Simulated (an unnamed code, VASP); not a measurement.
**Y2Lu3F: VASP beside the unnamed code**

```
CELL_PARAMETERS angstrom
6.01963 0.00000 0.00000
-3.00982 5.21315 0.00000
0.00000 0.00000 3.99636
ATOMIC_POSITIONS crystal
Y 0.66667 0.33333 0.00000
Y 0.33333 0.66667 0.00000
Lu 0.00000 0.50000 0.50000
Lu 0.50000 0.50000 0.50000
Lu 0.50000 0.00000 0.50000
F 0.00000 0.00000 0.00000
```

Change from the starting cell: species swapped into the LaGa2Rh3 type (P6/mmm, No. 191).

Alike in both runs: task relaxation of cell and atoms; functional PBE; k mesh 3 × 3 × 4; occupations gaussian, width 0.1 eV; no spin polarisation.

```csv
,VASP,unnamed code
version,VASP 6.6.1,unnamed code
potentials or method,"VASP PAW PBE potentials, release 64 (Y_sv, Lu, F), cutoff 600 eV","scalar-relativistic, plane waves, PAW"
valence electrons in the cell,104,104
```

```tsv
	VASP	unnamed code	unnamed code less VASP
gap on the k mesh at the Fermi level, each at its own relaxed structure (eV)	none	none	-
relaxed volume (Å³/atom)	32.58	33.55	+0.966
relaxed length of the cell vector where the two differ most in proportion (Å)	5.746	5.992	+0.2455
```

A gap of «none» marks a metal or a gap that the smearing closes.

The k mesh is coarse, so the values compare programs but aren't converged. Spin-orbit coupling is off throughout. Noted on VASP's run: the volume moved by over 15 %.

How long it took:

|  | VASP | unnamed code |
| --- | --- | --- |
| wall time | not given | 152 s |
| run on | 1 core | 1 thread |
| processor | Intel Xeon 6975P-C (Granite Rapids) | Arm Neoverse V1 |
| launch command | `mpirun -np 1 vasp_std > vasp.out` | `dft run input.yaml --threads 1 --pin off --max-ram 2560MiB --backend cpu --events-out ev --progress --plain --runs-dir out` |

Each time is that of a single run on a host shared with other jobs, which can slow it. The unnamed code's time covers its whole relaxation, of 16 steps. The unnamed code was a development build. These times show the scale of the cost.
